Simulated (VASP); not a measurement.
Set up this calculation in VASP 6.6.1, as the native input.

```yaml
Task: single point
Functional: PBE
Potentials_or_basis: VASP PAW PBE potentials, release 64 (Cs_sv, Se)
Cutoff: 520 eV
k_mesh: 14 × 14 × 14
Occupations: gaussian, width 0.1 eV
Spin: no spin polarisation
Dipole_correction: no
Further_INCAR_settings: ALGO = Normal; EDIFF = 1e-07; NBANDS = 14
```

The structure of CsSe lies in POSCAR:

```
CsSe
1.0
    0.0000000000      3.6739447905      3.6739447905
    3.6739447905      0.0000000000      3.6739447905
    3.6739447905      3.6739447905      0.0000000000
Cs Se
1 1
Direct
    0.0000000000      0.0000000000      0.0000000000
    0.5000000000      0.5000000000      0.5000000000
```

These files were run (other wordings do the same):

INCAR

```
SYSTEM = CsSe
PREC = Accurate
ENCUT = 520
EDIFF = 1E-7
ISMEAR = 0
SIGMA = 0.1
LREAL = .FALSE.
LASPH = .TRUE.
NELM = 100
ALGO = Normal
ISIF = 2
LWAVE = .FALSE.
LCHARG = .FALSE.
GGA = PE
NBANDS = 14
```

KPOINTS

```
Automatic mesh
0
G
  14 14 14
  0 0 0
```

Potentials or basis: VASP PAW PBE potentials, release 64 (Cs_sv, Se).

The run is started by

```sh
$ cat potpaw_PBE.64/Cs_sv/POTCAR potpaw_PBE.64/Se/POTCAR > POTCAR
$ mpirun -np 1 vasp_std > vasp.out
```

Results of the run:

- Pressure: 0.0 GPa
- Band gap on the k mesh: zero (an odd number of electrons rules out a gap without spin polarisation)

Caveat: spin-orbit coupling is left out, which moves the levels of the heavy elements; an odd number of electrons without spin polarisation forces a metal; a magnetic or distorted state may lie lower.

Wall time 77 s on 1 thread of AMD EPYC 9R45 (Zen 5), with other jobs on the host, peak memory 0.3 GiB.
